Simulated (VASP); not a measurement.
Ga4P3N, 64 atoms in the cell. The typed cell holds 64 atoms: a = 10.400 Å, b = 10.400 Å, c = 10.400 Å, α = 90.00°, β = 90.00°, γ = 90.00°. 

```yaml
Program: VASP 6.6.1
Task: single point
Functional: PBEsol
Potentials_or_basis: VASP PAW PBE potentials, release 64 (Ga_d, P, N)
Cutoff: 520 eV
k_mesh: 1 × 1 × 1, shifted
Occupations: fermi-dirac, width 0.05 eV
Spin: no spin polarisation
Dipole_correction: no
Further_INCAR_settings: LREAL = Auto; ALGO = Normal; EDIFF = 1e-07; NBANDS = 326; ISYM = 0
```

Potentials or basis: VASP PAW PBE potentials, release 64 (Ga_d, P, N).

The run is started by

```console
$ cat potpaw_PBE.64/Ga_d/POTCAR potpaw_PBE.64/P/POTCAR potpaw_PBE.64/N/POTCAR > POTCAR
$ mpirun -np 4 vasp_std > vasp.out
```

Hardware: 4 MPI ranks on AMD EPYC 7R13 Processor (Zen 3), with other jobs on the host.

Question: How long does it take, and how much memory?

Answer: Wall time 17 min on 4 MPI ranks on AMD EPYC 7R13 Processor (Zen 3) (shared host), peak memory 0.49 GiB a rank. Counts: scf iterations 23, k points 4.
